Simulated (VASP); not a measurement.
# SmTa3Cl2 (R-3m) in VASP: relaxation of cell and atoms with PBE

Aim: the relaxation of cell and atoms of SmTa3Cl2 with PBE.

Program: VASP 6.6.1. These are calculated values, not measurements. Logs are shortened: lines on timing, memory, paths and dates and some standing lists are left out, and cuts for length are marked.

## Step 1: The cell of the first run

Symmetry: R-3m, No. 166, trigonal system. Conventional cell: a = 5.797 Å, b = 5.797 Å, c = 13.893 Å, α = 90.00°, β = 90.00°, γ = 120.00°. Sm (site symmetry -3m) has 6 Ta at 2.86 Å and 6 Cl at 3.40 Å within 3.8 Å. Within 3.8 Å of Ta (site symmetry 2/m) lie 2 Sm at 2.86 Å and 4 Ta at 2.90 Å and 6 Cl at 3.35 to 3.38 Å. Cl (site symmetry 3m) has 9 Ta at 3.35 to 3.38 Å and 3 Sm at 3.40 Å and 4 Cl at 3.46 to 3.55 Å within 4.4 Å.

The cell was generated, and may not be a known phase.

## Step 2: Relaxation of cell and atoms, PBE

INCAR reads:

```
  PREC = Accurate
  ENCUT = 500
  EDIFF = 1E-7
  ISMEAR = 0
  SIGMA = 0.2
  LREAL = False
  LASPH = True
  NELM = 200
  ALGO = Normal
  ISIF = 3
  LWAVE = False
  LCHARG = False
  GGA = PE
  IBRION = 2
  NSW = 36
  EDIFFG = -0.08
  GGA_COMPAT = False
  NELMIN = 4
  LMAXMIX = 6
```

KPOINTS reads:

```
Automatic mesh
0
Gamma
  4 4 4
```

POSCAR reads:

```
SmTa3Cl2
1.0
    2.8983877900      1.6733849700      4.6310620700
   -2.8983877900      1.6733849700      4.6310620700
    0.0000000000     -3.3467699400      4.6310620700
Sm Ta Cl
1 3 2
Direct
    0.0000000000      0.0000000000      0.0000000000
    0.0000000000      0.5000000000      0.0000000000
    0.5000000000      0.0000000000      0.0000000000
    0.0000000000      0.0000000000      0.5000000000
    0.6245333000      0.6245333000      0.6245333000
    0.3754667000      0.3754667000      0.3754667000
```

Potentials or basis: VASP PAW PBE potentials, release 64 (Sm_3, Ta_pv, Cl), 4f in core.

Launch:

```console
cat potpaw_PBE.64/Sm_3/POTCAR potpaw_PBE.64/Ta_pv/POTCAR potpaw_PBE.64/Cl/POTCAR > POTCAR
mpirun -np 1 vasp_std > vasp.out
```

OUTCAR:

```text
PREC = Accurate
   ENCUT = 500
   EDIFF = 1E-7
   ISMEAR = 0
   LREAL = False
   LASPH = True
   NELM = 200
   ISIF = 3
   GGA = PE
   IBRION = 2
   NSW = 36
   EDIFFG = -0.08
   NELMIN = 4

 ion  position               nearest neighbor table
   1  0.000  0.000  0.000-   4 2.86   4 2.86   2 2.86   3 2.86   2 2.86   3 2.86
   2  0.000  0.500  0.000-   1 2.86   1 2.86   4 2.90   4 2.90   3 2.90   3 2.90
   3  0.500  0.000  0.000-   1 2.86   1 2.86   4 2.90   4 2.90   2 2.90   2 2.90
   4  0.000  0.000  0.500-   1 2.86   1 2.86   2 2.90   3 2.90   2 2.90   3 2.90
   5  0.625  0.625  0.625-
   6  0.375  0.375  0.375-

  LATTYP: Found a trigonal (rhomboedric) cell.
 ALAT       =     5.7138082690
 COS(alpha) =     0.4853740850

  Lattice vectors:

 A1 = (   2.8983877900,   1.6733849700,   4.6310620700)
 A2 = (  -2.8983877900,   1.6733849700,   4.6310620700)
 A3 = (   0.0000000000,  -3.3467699400,   4.6310620700)

Analysis of symmetry for initial positions (statically):
=====================================================================
 Subroutine PRICEL returns:
 Original cell was already a primitive cell.

 Routine SETGRP: Setting up the symmetry group for a
 trigonal (rhombohedral) supercell.

 Subroutine GETGRP returns: Found 12 space group operations
 (whereof 12 operations were pure point group operations)
 out of a pool of 12 trial point group operations.

The static configuration has the point symmetry D_3d.

Analysis of symmetry for dynamics (positions and initial velocities):
=====================================================================
 Subroutine PRICEL returns:
 Original cell was already a primitive cell.

 Routine SETGRP: Setting up the symmetry group for a
 trigonal (rhombohedral) supercell.

 Subroutine GETGRP returns: Found 12 space group operations
 (whereof 12 operations were pure point group operations)
 out of a pool of 12 trial point group operations.

The dynamic configuration has the point symmetry D_3d.

 Subroutine INISYM returns: Found 12 space group operations
 (whereof 12 operations are pure point group operations),
 and found     1 'primitive' translations

----------------------------------------------------------------------------------------

                                     Primitive cell

  volume of cell :     134.7672

  direct lattice vectors                    reciprocal lattice vectors
     2.898387790  1.673384970  4.631062070     0.172509697  0.099598520  0.071977730
    -2.898387790  1.673384970  4.631062070    -0.172509697  0.099598520  0.071977730
     0.000000000 -3.346769940  4.631062070     0.000000000 -0.199197040  0.071977730

  length of vectors
     5.713808269  5.713808269  5.713808268     0.211802395  0.211802395  0.211802395

  position of ions in fractional coordinates (direct lattice)
     0.000000000  0.000000000  0.000000000
     0.000000000  0.500000000  1.000000000
     0.500000000  0.000000000  1.000000000
     1.000000000  1.000000000  0.500000000
     0.624533300  0.624533300  0.624533300
     0.375466700  0.375466700  0.375466700

  ion indices of the primitive-cell ions
   primitive index   ion index
                 1           1
                 2           2
                 3           3
                 4           4
                 5           5
                 6           6

----------------------------------------------------------------------------------------

 KPOINTS: Automatic mesh

Automatic generation of k-mesh.
 Grid dimensions read from file:
 generate k-points for:    4    4    4

 Generating k-lattice:

  Cartesian coordinates                     Fractional coordinates (reciprocal lattice)
     0.043127424  0.024899630  0.017994432     0.250000000  0.000000000 -0.000000000
    -0.043127424  0.024899630  0.017994432     0.000000000  0.250000000 -0.000000000
     0.000000000 -0.049799260  0.017994432    -0.000000000 -0.000000000  0.250000000

  Length of vectors
     0.052950599  0.052950599  0.052950599

  Shift w.r.t. Gamma in fractional coordinates (k-lattice)
     0.000000000  0.000000000  0.000000000

 Subroutine IBZKPT returns following result:
 ===========================================

 Found     13 irreducible k-points:

 Following reciprocal coordinates:
            Coordinates               Weight
  0.000000  0.000000  0.000000      1.000000
  0.250000  0.000000  0.000000      6.000000
  0.500000  0.000000  0.000000      3.000000
  0.250000  0.250000  0.000000      6.000000
  0.500000  0.250000  0.000000     12.000000
 -0.250000  0.250000  0.000000      6.000000
  0.500000  0.500000  0.000000      3.000000
  0.250000  0.250000  0.250000      2.000000
  0.500000  0.250000  0.250000      6.000000
 -0.250000  0.250000  0.250000      6.000000
  0.500000  0.500000  0.250000      6.000000
 -0.250000  0.500000  0.250000      6.000000
  0.500000  0.500000  0.500000      1.000000
   k-points           NKPTS =     13   k-points in BZ     NKDIM =     13   number of bands    NBANDS=     34
   number of dos      NEDOS =    301   number of ions     NIONS =      6
   total plane-waves  NPLWV =  74088
   dimension x,y,z NGX =    42 NGY =   42 NGZ =   42
   dimension x,y,z NGXF=    84 NGYF=   84 NGZF=   84
   ions per type =               1   3   2
   NGX,Y,Z   is equivalent  to a cutoff of  12.22, 12.22, 12.22 a.u.
   NGXF,Y,Z  is equivalent  to a cutoff of  24.44, 24.44, 24.44 a.u.
 SYSTEM =  unknown system
   PREC   = accura    normal or accurate (medium, high low for compatibility)
   ISTART =      0    job   : 0-new  1-cont  2-samecut
   ICHARG =      2    charge: 1-file 2-atom 10-const
   ISPIN  =      1    spin polarized calculation?
   LNONCOLLINEAR =      F non collinear calculations
   LSORBIT =      F    spin-orbit coupling
   LASPH  =      T    aspherical Exc in radial PAW
   ENCUT  =  500.0 eV  36.75 Ry    6.06 a.u.  10.42 10.42 10.42*2*pi/ulx,y,z
   NELM   =    200;   NELMIN=  4; NELMDL= -5     # of ELM steps
   EDIFF  = 0.1E-06   stopping-criterion for ELM
   LREAL  =      F    real-space projection
   EDIFFG = -.8E-01   stopping-criterion for IOM
   NSW    =     36    number of steps for IOM
   IBRION =      2    ionic relax: 0-MD 1-quasi-New 2-CG
   NFREE  =      1    steps in history (QN), initial steepest desc. (CG)
   ISIF   =      3    stress and relaxation
   ISYM   =      2    0-nonsym 1-usesym 2-fastsym
   POTIM  = 0.5000    time-step for ionic-motion
   TEBEG  =    0.0;   TEEND  =   0.0 temperature during run
   PSTRESS=    0.0 pullay stress
   NELECT =      58.0000    total number of electrons
   NUPDOWN=      -1.0000    fix difference up-down
   EMIN   =  10.00;   EMAX   =-10.00  energy-range for DOS
   EFERMI =   0.00;   METHOD = LEGACY
   ISMEAR =     0;   SIGMA  =   0.20  broadening in eV -4-tet -1-fermi 0-gaus
   EFERMI_NEDOS =   21; number of points for ismear=-14 and -15
   IALGO  =     38    algorithm
   IMIX   =      4    mixing-type and parameters
     AMIX     =   0.40;   BMIX     =  1.00
     AMIX_MAG =   1.60;   BMIX_MAG =  1.00
  volume/ion in A,a.u.               =      22.46       151.58
  Fermi-wavevector in a.u.,A,eV,Ry     =   1.236012  2.335724 20.785976  1.527726
  Thomas-Fermi vector in A             =   2.370638
   LORBIT       =      0    0 simple, 1 ext, 2 COOP (PROOUT), +10 PAW based schemes
   GGA     = PE    functional components
   LHFCALC =     F    Hartree Fock is set to
   AEXX    =    0.0000 exact exchange contribution
   IVDW    =     0    specifies the selected vdW correction
   LEPSILON=     F    determine dielectric tensor
   LRPA    =     F    only Hartree local field effects (RPA)
 conjugate gradient relaxation of ions
 non-spin polarized calculation
 Gauss-broadening in eV      SIGMA  =   0.20
  energy-cutoff  :      500.00
  volume of cell :      134.77
 maximum number of plane-waves:      3439
 NGX is ok and might be reduce to    42
   NGX = 21   NGY = 21   NGZ = 21

--------------------------------------- Ionic step        1  -------------------------------------------

 number of electron      57.9999998 magnetization

 Free energy of the ion-electron system (eV)
  ---------------------------------------------------
  ext. energy  EPLUGINS =         0.00000000
  ---------------------------------------------------
  free energy    TOTEN  =       -37.25186100 eV

  energy without entropy =      -37.10011148  energy(sigma->0) =      -37.17598624

------------------------ aborting loop because EDIFF is reached ----------------------------------------

  FORCE on cell =-STRESS in cart. coord.  units (eV):
  Direction    XX          YY          ZZ          XY          YZ          ZX
  --------------------------------------------------------------------------------------
  -------------------------------------------------------------------------------------
  Total       -3.5591966     -3.5591966     10.8219610      0.0000000     -0.0000000      0.0000000
  in kB      -42.3134415    -42.3134415    128.6566799      0.0000000     -0.0000000      0.0000000
  external PRESSURE =      14.6765990 kB  Pullay stress =       0.0000000 kB
[... 101 lines left out ...]
  FREE ENERGIE OF THE ION-ELECTRON SYSTEM (eV)
  ---------------------------------------------------
  free  energy   TOTEN  =       -39.6071845191 eV

  energy  without entropy=      -39.4723492539  energy(sigma->0) =      -39.53976689

 E-fermi :   4.0372     XC(G=0): -10.3448

 val. band max:        3.9951217997   @ k =   0.5000   0.5000   0.0000
 cond. band min:       4.0697649059   @ k =   0.5000   0.0000   0.0000
 fundamental gap:      0.0746431062
 Fermi energy:         4.0372094694

 k-point     1 :       0.0000    0.0000    0.0000
  band No.  band energies     occupation
      1     -37.8091      2.00000
      2     -31.8523      2.00000
      3     -30.8126      2.00000
      4     -30.8126      2.00000
      5     -30.3075      2.00000
      6     -29.8866      2.00000
[... 470 lines left out ...]
     33       5.5273      0.00000
     34       5.5273      0.00000

 E-fermi :   3.6437     XC(G=0):  -9.6606

 val. band max:        3.6142005914   @ k =  -0.2500   0.2500   0.0000
 cond. band min:       3.7115875478   @ k =  -0.2500   0.5000   0.2500
 fundamental gap:      0.0973869565
 Fermi energy:         3.6436780652

 k-point     1 :       0.0000    0.0000    0.0000
  band No.  band energies     occupation
      1     -38.0651      2.00000
      2     -31.6549      2.00000
      3     -31.2901      2.00000
      4     -31.2901      2.00000
      5     -31.1680      2.00000
      6     -31.1256      2.00000
[... 470 lines left out ...]
     33       5.2473      0.00000
     34       6.3151      0.00000

[... ionic steps 4 to 16 ...]

--------------------------------------- Ionic step       17  -------------------------------------------

 number of electron      58.0000004 magnetization

------------------------ aborting loop because EDIFF is reached ----------------------------------------

  FORCE on cell =-STRESS in cart. coord.  units (eV):
  Direction    XX          YY          ZZ          XY          YZ          ZX
  --------------------------------------------------------------------------------------
  -------------------------------------------------------------------------------------
  Total       -0.1017710     -0.1017710     -1.1821389      0.0000000      0.0000000      0.0000000
  in kB       -1.1040717     -1.1040717    -12.8245316      0.0000000      0.0000000      0.0000000
  external PRESSURE =      -5.0108917 kB  Pullay stress =       0.0000000 kB
[... 65 lines left out ...]
  energy  without entropy=      -41.4356506256  energy(sigma->0) =      -41.48642299

--------------------------------------- Ionic step       19  -------------------------------------------

 number of electron      58.0000001 magnetization

 Free energy of the ion-electron system (eV)
  ---------------------------------------------------
  ext. energy  EPLUGINS =         0.00000000
  ---------------------------------------------------
  free energy    TOTEN  =       -41.55494025 eV

  energy without entropy =      -41.44800983  energy(sigma->0) =      -41.50147504

 E-fermi :   4.4473     XC(G=0): -10.1243

 val. band max:        4.3841736212   @ k =  -0.2500   0.2500   0.0000
 cond. band min:       4.4511254061   @ k =   0.5000   0.5000   0.0000
 fundamental gap:      0.0669517850
 Fermi energy:         4.4473163438

 k-point     1 :       0.0000    0.0000    0.0000
  band No.  band energies     occupation
      1     -37.2001      2.00000
      2     -31.0252      2.00000
      3     -30.4091      2.00000
      4     -30.4091      2.00000
      5     -30.3160      2.00000
      6     -30.1786      2.00000
[... 503 lines left out ...]
  FREE ENERGIE OF THE ION-ELECTRON SYSTEM (eV)
  ---------------------------------------------------
  free  energy   TOTEN  =       -41.5549402453 eV

  energy  without entropy=      -41.4480098311  energy(sigma->0) =      -41.50147504

 reached required accuracy - stopping structural energy minimisation
```

Run time: 14 min. Hardware: 1 thread of Intel Xeon Platinum 8559C (Emerald Rapids), shared host; peak memory 0.31 GiB.

What came out:

```
Free energy                           : -41.5549 eV
Relaxed volume                        : 24.45 Å³/atom
Relaxed cell                          : a = 6.494 Å, b = 6.494 Å, c = 6.494 Å, α = 49.75°, β = 49.75°, γ = 49.75°
Space group after relaxing (to 0.1 Å) : R-3m (No. 166)
Energy gained by relaxing             : 717.2 meV/atom
Ionic steps                           : 19
Pressure after relaxing               : 0.0 GPa
Largest force after relaxing          : 0.071 eV/Å
Band gap on the k mesh                : zero (bands 29 and 30 overlap by 0.93 eV)
```

Forces on the atoms (eV/Å):
```
Sm   0.000  0.000  0.000
Ta   0.000  0.000  0.000
Ta   0.000  0.000  0.000
Ta   0.000  0.000  0.000
Cl   0.000  0.000  0.071
Cl   0.000  0.000 -0.071
```

Stress tensor (GPa, compression positive):
```
0.01 0.00 0.00
0.00 0.01 0.00
0.00 0.00 0.12
```

The path:
```csv
step,energy change (eV),largest force (eV/Å),pressure (GPa),volume (Å³)
1,0.0000,0.4857,1.47,134.77
2,-1.0487,0.2244,0.56,138.23
3,-2.3553,0.6040,4.63,142.46
4,-2.3201,0.5623,6.21,142.36
5,-2.3398,0.4908,-4.80,176.17
6,-2.5906,0.5152,-0.32,158.79
7,-2.5908,0.5160,-0.17,158.31
8,-2.6249,0.4640,-0.14,158.02
9,-2.7065,0.3393,-0.07,157.16
10,-2.8186,0.2585,0.01,155.37
11,-3.1248,0.4963,-0.35,151.62
12,-4.2573,0.1588,2.45,143.34
13,-4.1594,0.5230,0.45,144.82
14,-4.2566,0.0563,1.84,143.68
15,-3.8877,0.5855,-6.57,162.35
16,-4.2948,0.1856,-0.64,147.94
17,-4.2950,0.1778,-0.50,147.69
18,-4.2853,0.1295,0.98,145.30
19,-4.3031,0.0713,0.04,146.72
```

Final structure:
```yaml
crystal:
  lattice:
    - [2.73152, 1.57704, 5.67658]
    - [-2.73152, 1.57704, 5.67658]
    - [0.00000, -3.15409, 5.67658]
  atoms:
    - { symbol: Sm, position: [0.00000, 0.00000, 0.00000] }
    - { symbol: Ta, position: [0.00000, 0.50000, 0.00000] }
    - { symbol: Ta, position: [0.50000, 0.00000, 0.00000] }
    - { symbol: Ta, position: [0.00000, 0.00000, 0.50000] }
    - { symbol: Cl, position: [0.71057, 0.71057, 0.71057] }
    - { symbol: Cl, position: [0.28943, 0.28943, 0.28943] }
```

Levels at points of the mesh, in eV from the Fermi level:
| k point | band 26 | band 27 | band 28 | band 29 | band 30 | band 31 | band 32 | band 33 |
| --- | --- | --- | --- | --- | --- | --- | --- | --- |
| (0.00, 0.00, 0.00) | -2.33 | -1.71 | -1.71 | 0.87 | 0.91 | 0.91 | 1.63 | 2.04 |
| (0.50, 0.00, 0.00) | -0.94 | -0.75 | -0.25 | -0.07 | 0.08 | 0.29 | 0.30 | 0.57 |
| (0.50, 0.50, 0.00) | -1.17 | -0.51 | -0.51 | -0.48 | 0.00 | 0.13 | 0.38 | 0.69 |
| (0.50, 0.50, 0.50) | -1.52 | -1.11 | -1.11 | -0.64 | 0.57 | 0.57 | 1.60 | 1.84 |

Caveat: spin-orbit coupling is left out, which moves the levels of the heavy elements; the 4f electrons are frozen in the core, so they carry no moment and show no levels; the run has no spin polarisation; the relaxation stopped at a loose force limit of 0.08 eV/Å, so its end isn't a converged minimum. With open d or f shells a metallic result of PBE can be an artefact of self-interaction; +U or a hybrid may open a gap.

The gap in the log of VASP goes by the Fermi energy; the results here count the filled bands.